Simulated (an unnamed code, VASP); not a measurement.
## One calculation of AlCu3, two programs

The input POSCAR:

```
AlCu3
1.0
    3.6418163332      0.0000000000      0.0000000000
    0.0000000000      3.6418163332      0.0000000000
    0.0000000000      0.0000000000      3.6418163332
Al Cu
1 3
Direct
    0.0000000000      0.0000000000      0.0000000000
    0.5000000000      0.5000000000      0.0000000000
    0.5000000000      0.0000000000      0.4670494091
    0.0000000000      0.5000000000      0.5329505909
```

File INCAR.step1:

```
SYSTEM = AlCu3
PREC = Accurate
ENCUT = 520
ISMEAR = 0
SIGMA = 0.15
LREAL = .FALSE.
LASPH = .TRUE.
NELM = 60
NBANDS = 26
GGA = PE
ALGO = Normal
EDIFF = 1E-4
LWAVE = .TRUE.
LCHARG = .FALSE.
```

INCAR.step2

```
SYSTEM = AlCu3
PREC = Accurate
ENCUT = 520
EDIFF = 1E-6
ISMEAR = 0
SIGMA = 0.15
LREAL = .FALSE.
LASPH = .TRUE.
NELM = 60
ALGO = Normal
ISIF = 2
LWAVE = .FALSE.
LCHARG = .TRUE.
METAGGA = R2SCAN
LMIXTAU = .TRUE.
LELF = .TRUE.
LVHAR = .TRUE.
NBANDS = 26
ISTART = 1
```

File KPOINTS:

```
Automatic mesh
0
G
  14 14 14
  0 0 0
```

Input for the unnamed code:

```yaml
crystal:
  lattice:
    - [3.6418163332, 0.0, 0.0]
    - [0.0, 3.6418163332, 0.0]
    - [0.0, 0.0, 3.6418163332]
  atoms:
    - { symbol: Al, position: [0.0, 0.0, 0.0] }
    - { symbol: Cu, position: [0.5, 0.5, 0.0] }
    - { symbol: Cu, position: [0.5, 0.0, 0.4670494091] }
    - { symbol: Cu, position: [0.0, 0.5, 0.5329505909] }
basis:
  ecutwfc: 500
kpoints:
  mp_grid: { grid: [14, 14, 14] }
hamiltonian:
  xc: r2scan
scf:
  occupations: { method: gaussian, width: 0.15 }
output:
  forces: true
  stress: true
  eigenvalues: true
  write_density: true
  write_potential: true
  elf: true
  volumetric_format: npy
```

Change from the starting cell: mode 4 (166.3 1/cm) frozen in, largest displacement -0.120 Å.

Alike in both runs: task single point; functional r2SCAN; k mesh 14 × 14 × 14; occupations gaussian, width 0.15 eV; no spin polarisation.

|  | VASP | unnamed code |
| --- | --- | --- |
| version | VASP 6.6.1 | unnamed code |
| potentials or method | VASP PAW PBE potentials, release 64 (Al, Cu) | scalar-relativistic, plane waves, PAW |
| plane-wave cutoff (eV) | 520 | 500 |
| valence electrons in the cell | 36 | 60 |

The unnamed code gave:

| Quantity | Value |
| --- | --- |
| gap on the k mesh at the Fermi level (eV) | none |
| pressure (GPa) | 1.2 |
| traceless stress, the component that is largest in VASP (GPa) | 0.08 |
| rms of the force components (eV/Å) | 0.323 |

Problem. Estimate VASP's values.

Solution. gap on the k mesh at the Fermi level (eV): none; pressure (GPa): 1.5; traceless stress, the component that is largest in VASP (GPa): 0.04; rms of the force components (eV/Å): 0.327.

VASP's potentials were made for PBE, not for r2SCAN. Atom by atom the forces differ by 0.004 eV/Å (rms over components). A gap of «none» marks a metal or a gap that the smearing closes. VASP's potentials hold 36 valence electrons a cell and the unnamed code's 60, so a difference there can come from the potentials and not from the codes.

How long it took:

- unnamed code: 44 s of wall time on 2 threads of a virtual AMD Turin (Zen 5), started by `dft run input.yaml --threads 2 --pin off --max-ram 5120MiB --backend cpu --events-out ev --progress --plain --runs-dir out`.

Each time is that of a single run on a shared host, so it is rough. A time includes anything else that the run computed. The unnamed code was a development build. These times show the scale of the cost.
